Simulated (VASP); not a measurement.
Set up this calculation in VASP 6.6.1, as the native input.

```
Task                   : single point
Functional             : PBE
Potentials or basis    : VASP PAW PBE potentials, release 64 (Y_sv)
Cutoff                 : 520 eV
k mesh                 : 10 × 10 × 3
Occupations            : fermi-dirac, width 0.08 eV
Spin                   : no spin polarisation
Dipole correction      : no
Further INCAR settings : ALGO = Normal; EDIFF = 1e-06; NBANDS = 30
```

The structure of Y lies in POSCAR:

```
Y
1.0
    3.0403597941      0.0000000000      0.0000000000
   -1.5201798970      2.6330288184      0.0000000000
    0.0000000000      0.0000000000      9.7574885999
Y
4
Direct
    0.0000000000      0.0000000000      0.0000000000
    0.0000000000      0.0000000000      0.5000000000
    0.3333333333      0.6666666667      0.2500000000
    0.6666666667      0.3333333333      0.7500000000
```

The input as run:

INCAR

```
ALGO = Normal
EDIFF = 1E-6
ENCUT = 520
GGA = PE
ISIF = 2
ISMEAR = -1
LASPH = True
LCHARG = True
LELF = True
LREAL = False
LVHAR = True
LWAVE = False
NBANDS = 30
NELM = 100
PREC = Accurate
SIGMA = 0.08
```

KPOINTS

```
k-points
0
Gamma
  10 10 3
```

Potentials or basis: VASP PAW PBE potentials, release 64 (Y_sv).

Command:

```bash
$ cat potpaw_PBE.64/Y_sv/POTCAR > POTCAR
$ mpirun -np 1 vasp_std > vasp.out
```

It gave:

```
Pressure               : 43.3 GPa
Band gap on the k mesh : zero (bands 22 and 23 overlap by 2.30 eV)
```

Caveat: the cell stands under pressure.

Wall time 80 s on 1 thread of AMD EPYC 9755 128-Core Processor, with other jobs on the host, peak memory 0.2 GiB.
